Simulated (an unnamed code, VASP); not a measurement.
# Si4N in VASP and in the unnamed code

Contents of INCAR:

```
SYSTEM = Si4N
PREC = Accurate
ENCUT = 520
EDIFF = 1E-6
ISMEAR = 0
SIGMA = 0.05
LREAL = .False.
LASPH = .True.
NELM = 150
ALGO = Normal
ISIF = 2
LWAVE = .False.
LCHARG = .False.
ISPIN = 2
MAGMOM = 0 0 0 0 3
LORBIT = 11
LDIPOL = .True.
IDIPOL = 3
DIPOL = 0.5 0.5 0.327
GGA = PE
IVDW = 12
NBANDS = 22
```

The input KPOINTS:

```
Automatic mesh
0
Gamma
  7 7 1
  0 0 0
```

File POSCAR:

```
Si4N
1.0
    3.8333442755      0.0000000000      0.0000000000
    0.0000000000      3.8333442755      0.0000000000
    0.0000000000      0.0000000000     21.1034818114
Si N
4 1
Direct
    0.0000000000      0.5000000000      0.1895421825
    0.0000000000      0.0000000000      0.2537634269
    0.5000000000      0.0000000000      0.3207061922
    0.5000000000      0.5000000000      0.3839879070
    0.5000000000      1.0000000000      0.4882361074
```

Input for the unnamed code:

```yaml
crystal:
  lattice:
    - [3.8333442755, 0.0, 0.0]
    - [0.0, 3.8333442755, 0.0]
    - [0.0, 0.0, 21.1034818114]
  atoms:
    - { symbol: Si, position: [0.0, 0.5, 0.1895421825] }
    - { symbol: Si, position: [0.0, 0.0, 0.2537634269] }
    - { symbol: Si, position: [0.5, 0.0, 0.3207061922] }
    - { symbol: Si, position: [0.5, 0.5, 0.383987907] }
    - { symbol: "N", position: [0.5, 1.0, 0.4882361074], spin: 3.0 }
basis:
  ecutwfc: 420
kpoints:
  mp_grid: { grid: [7, 7, 1] }
hamiltonian:
  xc: pbe
  pseudopotentials: { kind: paw, paw: { folder: soft_1 } }
  dispersion: d3bj
scf:
  occupations: { method: gaussian, width: 0.05 }
output:
  forces: true
  eigenvalues: true
  populations: true
magnetization:
  spin_polarized: true
efield:
  axis: 3
  dipole_correction: true
  ramp_width: 0.04
```

Alike in both runs: task single point; functional PBE; dispersion D3(BJ); k mesh 7 × 7 × 1; occupations gaussian, width 0.05 eV; collinear spin.

|  | VASP | unnamed code |
| --- | --- | --- |
| version | VASP 6.6.1 | unnamed code |
| potentials or method | VASP PAW PBE potentials, release 64 (Si, N) | scalar-relativistic, plane waves, PAW |
| plane-wave cutoff (eV) | 520 | 420 |
| valence electrons in the cell | 21 | 21 |

|  | VASP | unnamed code | unnamed code less VASP |
| --- | --- | --- | --- |
| gap on the k mesh at the Fermi level (eV) | none | none | - |
| rms of the force components (eV/Å) | 0.278 | 0.279 | +0.0015 |
| net moment per atom (μB) | 0.46 | 0.46 | 0.000 |
| size of the moment on the site where the two differ most (μB) | 1.70 | 2.37 | +0.665 |

Site moments also hang on the region over which each program counts them. Atom by atom the forces differ by 0.002 eV/Å (rms over components). A gap of «none» marks a metal or a gap that the smearing closes.

How long it took:

- unnamed code: 28 s of wall time on 1 thread of an Arm Neoverse V2, started by `dft run input.yaml --threads 1 --pin off --max-ram 3072MiB --backend cpu --events-out ev --progress --plain --runs-dir out`.

Each run was timed once on a host shared with other jobs, which can slow it. A time includes anything else that the run computed. The unnamed code was a development build. These times show the scale of the cost.
